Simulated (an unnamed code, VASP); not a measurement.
**Sr3Ta: VASP beside the unnamed code**

```xyz
4
Lattice="5.2813 0.0000 0.0000 0.0000 5.2813 0.0000 0.0000 0.0000 5.2813" Properties=species:S:1:pos:R:3 pbc="T T T"
Sr    0.0000    2.6406    2.6406
Sr    2.6406    0.0000    2.6406
Sr    2.6406    2.6406    0.0000
Ta    0.0000    0.0000    0.0000
```

Alike in both runs: functional PBE; k mesh 10 × 10 × 10; occupations gaussian, width 0.1 eV; no spin polarisation.

The unnamed code relaxed the structure, and its values are those at the end. VASP's run is a single point on that final structure, the one shown.

```csv
,VASP,unnamed code
version,VASP 6.6.1,unnamed code
potentials or method,"VASP PAW PBE potentials, release 64 (Sr_sv, Ta_pv)","scalar-relativistic, plane waves, PAW"
plane-wave cutoff (eV),520,420
valence electrons in the cell,41,43
```

```tsv
	VASP	unnamed code	unnamed code less VASP
gap on the k mesh at the Fermi level (eV)	none	none	-
pressure (GPa)	0.1	0.0	-0.04
```

A gap of «none» marks a metal or a gap that the smearing closes. VASP's potentials hold 41 valence electrons a cell and the unnamed code's 43, so a difference there can come from the potentials and not from the codes.

Spin-orbit coupling is off throughout.

Cost of the runs:

- unnamed code: 18 s of wall time on 1 thread of an AMD EPYC 7B13 (Zen 3), started by `dft run input.yaml --threads 1 --pin off --max-ram 2560MiB --backend cpu --events-out ev --progress --plain --runs-dir out`.

Each run was timed once on a shared host, so it is rough. The unnamed code's time covers its whole relaxation, of 2 steps. The unnamed code was a development build.
